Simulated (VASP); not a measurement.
Here is a VASP 6.6.1 calculation.

Contents of POSCAR:

```
WS2
1.0
    3.0849016993      0.0000000000      0.0000000000
   -1.5424508496      2.6716032398      0.0000000000
    0.0000000000      0.0000000000     30.8325707176
W S
1 2
Direct
    0.3333333333      0.6666666667      0.2918991116
    0.6666666667      0.3333333333      0.3435625034
    0.6666666667      0.3333333333      0.2402357198
```

INCAR.step1

```
SYSTEM = WS2
PREC     = Accurate       ! precision mode
ENCUT    = 520            ! plane-wave cutoff, eV
EDIFF    = 1E-5           ! SCF threshold, eV
ISMEAR   = 0              ! smearing method
SIGMA    = 0.01           ! smearing width, eV
LREAL    = .False.        ! projectors in reciprocal space
LASPH    = .True.         ! aspherical terms in the spheres
NELM     = 60             ! most SCF steps
ALGO     = Normal         ! electronic algorithm
ISIF     = 2              ! what is computed and relaxed
LWAVE    = .True.         ! write WAVECAR
LCHARG   = .False.        ! write CHGCAR
LDIPOL   = .True.       
IDIPOL   = 3            
DIPOL    = 0.5 0.5 0.292
GGA      = PE             ! functional
NBANDS   = 20             ! bands
```

The input INCAR.step2:

```
SYSTEM = WS2
PREC     = Accurate       ! precision mode
ENCUT    = 520            ! plane-wave cutoff, eV
EDIFF    = 1E-7           ! SCF threshold, eV
ISMEAR   = 0              ! smearing method
SIGMA    = 0.01           ! smearing width, eV
LREAL    = .False.        ! projectors in reciprocal space
LASPH    = .True.         ! aspherical terms in the spheres
NELM     = 60             ! most SCF steps
ALGO     = Normal         ! electronic algorithm
ISIF     = 2              ! what is computed and relaxed
LWAVE    = .False.        ! write WAVECAR
LCHARG   = .False.        ! write CHGCAR
LDIPOL   = .True.       
IDIPOL   = 3            
DIPOL    = 0.5 0.5 0.292
GGA      = PE             ! functional
LHFCALC  = .True.         ! exact exchange
HFSCREEN = 0.2079         ! screening, 1/A
PRECFOCK = Normal       
ISTART   = 1            
NBANDS   = 20             ! bands
```

Contents of KPOINTS:

```
regular mesh
0
Gamma
  6 6 1
  0 0 0
```

Potentials or basis: VASP PAW PBE potentials, release 64 (W_sv, S).

Run with:

```bash
$ cat potpaw_PBE.64/W_sv/POTCAR potpaw_PBE.64/S/POTCAR > POTCAR
$ cp INCAR.step1 INCAR
$ mpirun -np 1 vasp_std > vasp.out
$ cp INCAR.step2 INCAR
$ mpirun -np 1 vasp_std > vasp.out
```

(1) Predict the band gap on the k mesh.

(2) What does it give for the largest force?

Answers

(1) 2.49 eV (least direct gap 2.82 eV).

(2) 0.265 eV/Å.

Caveat: the cell differs from its parent crystal (strain -3.0%); the PAW data sets were made with another functional, which shifts forces and pressure a little; spin-orbit coupling is left out, which moves the levels of the heavy elements.

The HSE06 single point behind this (3 atoms in its input) needed 83 min (wall time) on one MPI rank of AMD EPYC 7R43 (Zen 3). The host was shared with other jobs.
